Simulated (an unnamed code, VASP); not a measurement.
# One calculation of Ta, two programs

```
Ta
1.0
    -1.65228    1.65228    1.65228
     1.65228   -1.65228    1.65228
     1.65228    1.65228   -1.65228
Ta
1
Cartesian
  0.0000 0.0000 0.0000
```

Alike in both runs: functional r2SCAN; k mesh 18 × 18 × 18; occupations gaussian, width 0.1 eV; no spin polarisation.

The unnamed code relaxed the structure, and its values are those at the end. VASP's run is a single point on that final structure, the one shown.

|  | VASP | unnamed code |
| --- | --- | --- |
| version | VASP 6.6.1 | unnamed code |
| potentials or method | VASP PAW PBE potentials, release 64 (Ta_pv) | scalar-relativistic, plane waves, PAW |
| plane-wave cutoff (eV) | 520 | 500 |
| valence electrons in the cell | 11 | 13 |

```csv
,VASP,unnamed code,unnamed code less VASP
gap on the k mesh at the Fermi level (eV),none,none,-
pressure (GPa),0.6,0.0,-0.64
```

VASP's potentials were made for PBE, not for r2SCAN. A gap of «none» marks a metal or a gap that the smearing closes. VASP's potentials hold 11 valence electrons a cell and the unnamed code's 13, so a difference there can come from the potentials and not from the codes.

Neither program's run includes spin-orbit coupling.

Run times:

- unnamed code: 46 s of wall time on 1 thread (processor not recorded), started by `dft run input.yaml --threads 1 --pin off --max-ram 1331MiB --backend cpu --events-out ev --progress --plain --runs-dir out`.

Each time is that of a single run on a shared host, so it is rough. The unnamed code's time covers its whole relaxation, of 5 steps. The unnamed code was a development build. These times show the scale of the cost.
